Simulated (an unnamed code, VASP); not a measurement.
**Two plane-wave programs on TiWN2**

```
CELL_PARAMETERS angstrom
2.83764 -0.02272 0.06293
-0.03935 4.95949 -0.04289
0.12334 -0.04853 5.68847
ATOMIC_POSITIONS crystal
Ti 0.00028 0.34182 0.49990
Ti 0.52198 0.83121 0.49499
W 0.98028 0.33271 0.99573
W 0.49124 0.83077 0.00734
N 0.50154 0.51861 0.75250
N 0.01947 0.99102 0.75556
N 0.48732 0.49323 0.25708
N 0.99791 0.99396 0.23690
```

Change from the starting cell: cell x2, atoms moved at random (sigma 0.05 Å) and cell strained at random (1.5 %), then relaxed without symmetry.

Alike in both runs: task relaxation of cell and atoms; functional PBE; k mesh 8 × 4 × 4; occupations gaussian, width 0.2 eV; no spin polarisation.

|  | VASP | unnamed code |
| --- | --- | --- |
| version | VASP 6.6.1 | unnamed code |
| potentials or method | VASP PAW PBE potentials, release 64 (Ti_sv, W_sv, N), cutoff 600 eV | scalar-relativistic, plane waves, PAW |
| valence electrons in the cell | 72 | 72 |

|  | VASP | unnamed code | unnamed code less VASP |
| --- | --- | --- | --- |
| gap on the k mesh at the Fermi level, each at its own relaxed structure (eV) | none | none | - |
| relaxed volume (Å³/atom) | 10.05 | 10.02 | -0.023 |
| relaxed cell length with the largest relative difference (Å) | 2.871 | 2.869 | -0.0026 |

A gap of «none» marks a metal or a gap that the smearing closes.

Spin-orbit coupling is off throughout.

How long it took:

|  | VASP | unnamed code |
| --- | --- | --- |
| wall time | not given | 108 s |
| run on | 1 core | 1 thread |
| processor | virtual AMD Turin | Intel Xeon at 2.7 GHz |
| launch command | `mpirun -np 1 vasp_std > vasp.out` | `dft run input.yaml --threads 1 --pin off --max-ram 2560MiB --backend cpu --events-out ev --progress --plain --runs-dir out` |

Each time is that of a single run on a host shared with other jobs, which can slow it. The unnamed code's time covers its whole relaxation, of 5 steps. The unnamed code was a development build.
